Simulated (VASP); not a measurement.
# Ti3SiN4 in VASP: relaxation of the atoms with PBE

Aim: the relaxation of the atoms of Ti3SiN4 with PBE.

Everything below comes from runs of VASP 6.6.1. Logs are shortened: lines on timing, memory, paths and dates and some standing lists are left out, and cuts for length are marked.

## Step 1: The cell of the first run

The cell holds a slab with vacuum, 8 atoms: a = 3.003 Å, b = 3.003 Å, c = 22.623 Å, α = 90.00°, β = 90.00°, γ = 120.00°.

## Step 2: Relaxation of the atoms, PBE

File INCAR:

```
SYSTEM = Ti3SiN4
PREC = Accurate
ENCUT = 520
EDIFF = 1E-6
ISMEAR = 0
SIGMA = 0.1
LREAL = .False.
LASPH = .True.
NELM = 80
ALGO = Normal
ISIF = 2
LWAVE = .False.
LCHARG = .False.
LDIPOL = .True.
IDIPOL = 3
DIPOL = 0.5 0.5 0.365
GGA = PE
IBRION = 2
NSW = 36
EDIFFG = -0.025
```

File KPOINTS:

```
Automatic mesh
0
Gamma
  9 9 1
  0 0 0
```

File POSCAR:

```
Ti3SiN4
1.0
    3.0028555065      0.0000000000      0.0000000000
   -1.5014277533      2.6005491526      0.0000000000
    0.0000000000      0.0000000000     22.6233846960
N Ti Si
4 3 1
Selective dynamics
Direct
    0.3333333333      0.6666666667      0.1768082033  F F F
    0.0000000000      0.0000000000      0.2851837309  F F F
    0.6666666667      0.3333333333      0.3897111675  F F F
    0.3333333333      0.6666666667      0.4916764156  F F F
    0.6666666667      0.3333333333      0.2309959671  F F F
    0.3333333333      0.6666666667      0.3401655979  F F F
    0.0000000000      0.0000000000      0.4575116027  F F F
    0.6666666667      1.3333333333      0.5513480059  F F T
```

Potentials or basis: VASP PAW PBE potentials, release 64 (N, Ti_sv, Si).

Launch:

```console
cat potpaw_PBE.64/N/POTCAR potpaw_PBE.64/Ti_sv/POTCAR potpaw_PBE.64/Si/POTCAR > POTCAR
mpirun -np 1 vasp_std > vasp.out
```

OUTCAR:

```text
SYSTEM = Ti3SiN4
   PREC = Accurate
   ENCUT = 520
   EDIFF = 1E-6
   ISMEAR = 0
   LREAL = .False.
   LASPH = .True.
   NELM = 80
   ISIF = 2
   GGA = PE
   IBRION = 2
   NSW = 36
   EDIFFG = -0.025

 ion  position               nearest neighbor table
   1  0.333  0.667  0.177-   5 2.12   5 2.12   5 2.12
   2  0.000  0.000  0.285-   5 2.12   5 2.12   5 2.12   6 2.13   6 2.13   6 2.13
   3  0.667  0.333  0.390-   6 2.06   6 2.06   6 2.06   7 2.31   7 2.31   7 2.31
   4  0.333  0.667  0.492-   7 1.90   7 1.90   7 1.90   8 2.20   8 2.20   8 2.20
   5  0.667  0.333  0.231-   1 2.12   2 2.12   1 2.12   2 2.12   2 2.12   1 2.12
   6  0.333  0.667  0.340-   3 2.06   3 2.06   3 2.06   2 2.13   2 2.13   2 2.13
   7  0.000  0.000  0.458-   4 1.90   4 1.90   4 1.90   3 2.31   3 2.31   3 2.31   8 2.74   8 2.74
                             8 2.74
   8  0.667  0.333  0.551-   4 2.20   4 2.20   4 2.20   7 2.74   7 2.74   7 2.74

  LATTYP: Found a hexagonal cell.
 ALAT       =     3.0028555065
 C/A-ratio  =     7.5339571441

  Lattice vectors:

 A1 = (   3.0028555065,   0.0000000000,   0.0000000000)
 A2 = (  -1.5014277533,   2.6005491526,   0.0000000000)
 A3 = (   0.0000000000,   0.0000000000,  22.6233846960)

Analysis of symmetry for initial positions (statically):
=====================================================================
 Subroutine PRICEL returns:
 Original cell was already a primitive cell.

 Routine SETGRP: Setting up the symmetry group for a
 hexagonal supercell.

 Subroutine GETGRP returns: Found  6 space group operations
 (whereof  6 operations were pure point group operations)
 out of a pool of 24 trial point group operations.

The static configuration has the point symmetry C_3v.

Analysis of symmetry for dynamics (positions and initial velocities):
=====================================================================
 Subroutine PRICEL returns:
 Original cell was already a primitive cell.

 Routine SETGRP: Setting up the symmetry group for a
 hexagonal supercell.

 Subroutine GETGRP returns: Found  6 space group operations
 (whereof  6 operations were pure point group operations)
 out of a pool of 24 trial point group operations.

The dynamic configuration has the point symmetry C_3v.

Analysis of constrained symmetry for selective dynamics:
=====================================================================
 Subroutine PRICEL returns:
 Original cell was already a primitive cell.

 Routine SETGRP: Setting up the symmetry group for a
 hexagonal supercell.

 Subroutine GETGRP returns: Found  6 space group operations
 (whereof  6 operations were pure point group operations)
 out of a pool of 24 trial point group operations.

The constrained configuration has the point symmetry C_3v.

 Subroutine INISYM returns: Found  6 space group operations
 (whereof  6 operations are pure point group operations),
 and found     1 'primitive' translations

----------------------------------------------------------------------------------------

                                     Primitive cell

  volume of cell :     176.6677

  direct lattice vectors                    reciprocal lattice vectors
     3.002855506  0.000000000  0.000000000     0.333016357  0.192267083  0.000000000
    -1.501427753  2.600549153  0.000000000     0.000000000  0.384534166  0.000000000
     0.000000000  0.000000000 22.623384696     0.000000000  0.000000000  0.044202051

  length of vectors
     3.002855506  3.002855507 22.623384696     0.384534166  0.384534166  0.044202051

  position of ions in fractional coordinates (direct lattice)
     0.333333333  0.666666667  0.176808203
     0.000000000  0.000000000  0.285183731
     0.666666667  0.333333333  0.389711168
     0.333333333  0.666666667  0.491676416
     0.666666667  0.333333333  0.230995967
     0.333333333  0.666666667  0.340165598
     0.000000000  0.000000000  0.457511603
     0.666666667  0.333333333  0.551348006

  ion indices of the primitive-cell ions
   primitive index   ion index
                 1           1
                 2           2
                 3           3
                 4           4
                 5           5
                 6           6
                 7           7
                 8           8

----------------------------------------------------------------------------------------

 KPOINTS: Automatic mesh

Automatic generation of k-mesh.
 Grid dimensions read from file:
 generate k-points for:    9    9    1

 Generating k-lattice:

  Cartesian coordinates                     Fractional coordinates (reciprocal lattice)
     0.037001817  0.021363009  0.000000000     0.111111111  0.000000000  0.000000000
     0.000000000  0.042726018  0.000000000     0.000000000  0.111111111  0.000000000
     0.000000000  0.000000000  0.044202051     0.000000000  0.000000000  1.000000000

  Length of vectors
     0.042726018  0.042726018  0.044202051

  Shift w.r.t. Gamma in fractional coordinates (k-lattice)
     0.000000000  0.000000000  0.000000000

 Subroutine IBZKPT returns following result:
 ===========================================

 Found     12 irreducible k-points:

 Following reciprocal coordinates:
            Coordinates               Weight
  0.000000  0.000000  0.000000      1.000000
  0.111111  0.000000  0.000000      6.000000
  0.222222  0.000000  0.000000      6.000000
  0.333333  0.000000  0.000000      6.000000
  0.444444  0.000000  0.000000      6.000000
  0.111111  0.111111  0.000000      6.000000
  0.222222  0.111111  0.000000     12.000000
  0.333333  0.111111  0.000000     12.000000
  0.444444  0.111111  0.000000      6.000000
  0.222222  0.222222  0.000000      6.000000
  0.333333  0.222222  0.000000     12.000000
  0.333333  0.333333  0.000000      2.000000
   k-points           NKPTS =     12   k-points in BZ     NKDIM =     12   number of bands    NBANDS=     36
   number of dos      NEDOS =    301   number of ions     NIONS =      8
   total plane-waves  NPLWV =  96768
   dimension x,y,z NGX =    24 NGY =   24 NGZ =  168
   dimension x,y,z NGXF=    48 NGYF=   48 NGZF=  336
   ions per type =               4   3   1
   NGX,Y,Z   is equivalent  to a cutoff of  13.29, 13.29, 12.35 a.u.
   NGXF,Y,Z  is equivalent  to a cutoff of  26.57, 26.57, 24.69 a.u.
 SYSTEM =  Ti3SiN4
   PREC   = accura    normal or accurate (medium, high low for compatibility)
   ISTART =      0    job   : 0-new  1-cont  2-samecut
   ICHARG =      2    charge: 1-file 2-atom 10-const
   ISPIN  =      1    spin polarized calculation?
   LNONCOLLINEAR =      F non collinear calculations
   LSORBIT =      F    spin-orbit coupling
   LASPH  =      T    aspherical Exc in radial PAW
   ENCUT  =  520.0 eV  38.22 Ry    6.18 a.u.   5.58  5.58 42.06*2*pi/ulx,y,z
   NELM   =     80;   NELMIN=  2; NELMDL= -5     # of ELM steps
   EDIFF  = 0.1E-05   stopping-criterion for ELM
   LREAL  =      F    real-space projection
   EDIFFG = -.3E-01   stopping-criterion for IOM
   NSW    =     36    number of steps for IOM
   IBRION =      2    ionic relax: 0-MD 1-quasi-New 2-CG
   NFREE  =      1    steps in history (QN), initial steepest desc. (CG)
   ISIF   =      2    stress and relaxation
   ISYM   =      2    0-nonsym 1-usesym 2-fastsym
   POTIM  = 0.5000    time-step for ionic-motion
   TEBEG  =    0.0;   TEEND  =   0.0 temperature during run
   PSTRESS=    0.0 pullay stress
   NELECT =      60.0000    total number of electrons
   NUPDOWN=      -1.0000    fix difference up-down
   EMIN   =  10.00;   EMAX   =-10.00  energy-range for DOS
   EFERMI =   0.00;   METHOD = LEGACY
   ISMEAR =     0;   SIGMA  =   0.10  broadening in eV -4-tet -1-fermi 0-gaus
   EFERMI_NEDOS =   21; number of points for ismear=-14 and -15
   IALGO  =     38    algorithm
   IMIX   =      4    mixing-type and parameters
     AMIX     =   0.40;   BMIX     =  1.00
     AMIX_MAG =   1.60;   BMIX_MAG =  1.00
  volume/ion in A,a.u.               =      22.08       149.03
  Fermi-wavevector in a.u.,A,eV,Ry     =   1.142193  2.158432 17.750231  1.304605
  Thomas-Fermi vector in A             =   2.278892
   LORBIT       =      0    0 simple, 1 ext, 2 COOP (PROOUT), +10 PAW based schemes
   GGA     = PE    functional components
   LHFCALC =     F    Hartree Fock is set to
   AEXX    =    0.0000 exact exchange contribution
   IVDW    =     0    specifies the selected vdW correction
   LEPSILON=     F    determine dielectric tensor
   LRPA    =     F    only Hartree local field effects (RPA)
 conjugate gradient relaxation of ions
 non-spin polarized calculation
 Gauss-broadening in eV      SIGMA  =   0.10
  energy-cutoff  :      520.00
  volume of cell :      176.67
 maximum number of plane-waves:      4849
 NGX is ok and might be reduce to    24

 dipolmoment           0.000000      0.000000      0.027130 electrons x Angstroem

--------------------------------------- Ionic step        1  -------------------------------------------

 number of electron      60.0000012 magnetization

 Free energy of the ion-electron system (eV)
  ---------------------------------------------------
  ext. energy  EPLUGINS =         0.00000000
  ---------------------------------------------------
  free energy    TOTEN  =       -67.69315941 eV

  energy without entropy =      -67.67862525  energy(sigma->0) =      -67.68589233

------------------------ aborting loop because EDIFF is reached ----------------------------------------

  FORCE on cell =-STRESS in cart. coord.  units (eV):
  Direction    XX          YY          ZZ          XY          YZ          ZX
  --------------------------------------------------------------------------------------
  -------------------------------------------------------------------------------------
  Total        3.9100313      3.9100313      0.3706151     -0.0000000      0.0000000      0.0000000
  in kB       35.4595923     35.4595923      3.3610627     -0.0000000      0.0000000      0.0000000
  external PRESSURE =      24.7600825 kB  Pullay stress =       0.0000000 kB
[... 323 lines left out ...]
--------------------------------------- Ionic step        9  -------------------------------------------

 number of electron      60.0000012 magnetization

 dipolmoment           0.000000      0.000000     -0.140543 electrons x Angstroem

 Free energy of the ion-electron system (eV)
  ---------------------------------------------------
  ext. energy  EPLUGINS =         0.00000000
  ---------------------------------------------------
  free energy    TOTEN  =       -68.24415416 eV

  energy without entropy =      -68.22209122  energy(sigma->0) =      -68.23312269

 E-fermi :   0.8881     XC(G=0):  -6.8638

 val. band max:        0.8802511918   @ k =   0.4444   0.0000   0.0000
 cond. band min:       0.9076789190   @ k =   0.3333   0.0000   0.0000
 fundamental gap:      0.0274277273
 Fermi energy:         0.8880686332

 k-point     1 :       0.0000    0.0000    0.0000
  band No.  band energies     occupation
      1     -57.0623      2.00000
      2     -56.4529      2.00000
      3     -55.7512      2.00000
      4     -33.4087      2.00000
      5     -33.1032      2.00000
      6     -33.1032      2.00000
[... 457 lines left out ...]
     35       2.5422      0.00000
     36       3.0175      0.00000

------------------------ aborting loop because EDIFF is reached ----------------------------------------

 vacuum level on the upper side and lower side of the slab       (xc-potential included)        -2.056         1.304

  FORCE on cell =-STRESS in cart. coord.  units (eV):
  Direction    XX          YY          ZZ          XY          YZ          ZX
  --------------------------------------------------------------------------------------
  -------------------------------------------------------------------------------------
  Total       -1.5624499     -1.5624499     -3.3266665      0.0000000     -0.0000000      0.0000000
  in kB      -14.1696651    -14.1696651    -30.1691282      0.0000000     -0.0000000      0.0000000
  external PRESSURE =     -19.5028195 kB  Pullay stress =       0.0000000 kB
[... 23 lines left out ...]
  FREE ENERGIE OF THE ION-ELECTRON SYSTEM (eV)
  ---------------------------------------------------
  free  energy   TOTEN  =       -68.2441541578 eV

  energy  without entropy=      -68.2220912189  energy(sigma->0) =      -68.23312269

 reached required accuracy - stopping structural energy minimisation

 vacuum level on the upper side and lower side of the slab         5.201         8.646
```

Wall time 17 min (1 thread of Intel Xeon (Emerald Rapids), shared host); peak memory 0.34 GiB.

Results:

```
Free energy               : -68.2442 eV
Energy gained by relaxing : 68.9 meV/atom
Ionic steps               : 9
Band gap on the k mesh    : zero (bands 30 and 31 overlap by 0.96 eV)
```

Step by step:
```tsv
step	energy change (eV)	largest force on free atoms (eV/Å)	pressure (GPa)
1	0.0000	1.5228	2.48
2	-0.1000	1.2116	1.89
3	-0.3038	0.7523	0.60
4	-0.4361	0.0575	-0.72
5	-0.4385	0.0741	-0.75
6	-0.4455	0.1226	-0.88
7	-0.4725	0.2327	-1.12
8	-0.5292	0.1193	-1.52
9	-0.5510	0.0045	-1.95
```

Final structure:
```
CELL_PARAMETERS angstrom
3.00286 0.00000 0.00000
-1.50143 2.60055 0.00000
0.00000 0.00000 22.62338
ATOMIC_POSITIONS crystal
N 0.33333 0.66667 0.17681
N 0.00000 0.00000 0.28518
N 0.66667 0.33333 0.38971
N 0.33333 0.66667 0.49168
Ti 0.66667 0.33333 0.23100
Ti 0.33333 0.66667 0.34017
Ti 0.00000 0.00000 0.45751
Si 0.66667 0.33333 0.63378
```

The gap in the log of VASP goes by the Fermi energy; the results here count the filled bands.